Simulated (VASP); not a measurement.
Wanted: the native input for a VASP 6.6.1 run.

```
Task                   : electric field gradients
Functional             : PBE
Potentials or basis    : VASP PAW PBE potentials, release 64 (O)
Cutoff                 : 520 eV
k mesh                 : 18 × 18 × 18
Occupations            : fermi-dirac, width 0.03 eV
Spin                   : no spin polarisation
Dipole correction      : no
Further INCAR settings : ALGO = Normal; EDIFF = 1e-08; NBANDS = 9
```

The structure of O lies in POSCAR:

```
O
1.0
    2.0234208013      0.0000000000      0.0000000000
    0.0000000000      2.0234208013      0.0000000000
    0.0000000000      0.0000000000      2.0234208013
O
1
Direct
    0.0000000000      0.0000000000      0.0000000000
```

This cell differs from its parent crystal: volume scaled by 1.04.

These files were run (other wordings do the same):

INCAR

```
SYSTEM = O
PREC = Accurate
ENCUT = 520
EDIFF = 1E-8
ISMEAR = -1
SIGMA = 0.03
LREAL = .False.
LASPH = .True.
NELM = 80
ALGO = Normal
ISIF = 2
LWAVE = .False.
LCHARG = .False.
GGA = PE
LEFG = .True.
NBANDS = 9
```

KPOINTS

```
regular mesh
0
Gamma
  18 18 18
  0 0 0
```

Potentials or basis: VASP PAW PBE potentials, release 64 (O).

Launch:

```bash
$ cat potpaw_PBE.64/O/POTCAR > POTCAR
$ mpirun -np 1 vasp_std > vasp.out
```

It gave:

The pressure is -6.6 GPa. The band gap on the k mesh is zero (band 3 reaches 3.98 eV, above the bottom of band 4 at -1.32 eV).

Caveat: without QUAD_EFG the Cq values of the log hold for a quadrupole moment of 1 mb, not for the nuclei.

It took 3.7 s on 1 thread of Intel(R) Xeon(R) 6975P-C (Granite Rapids) (shared host), peak memory 0.12 GiB.
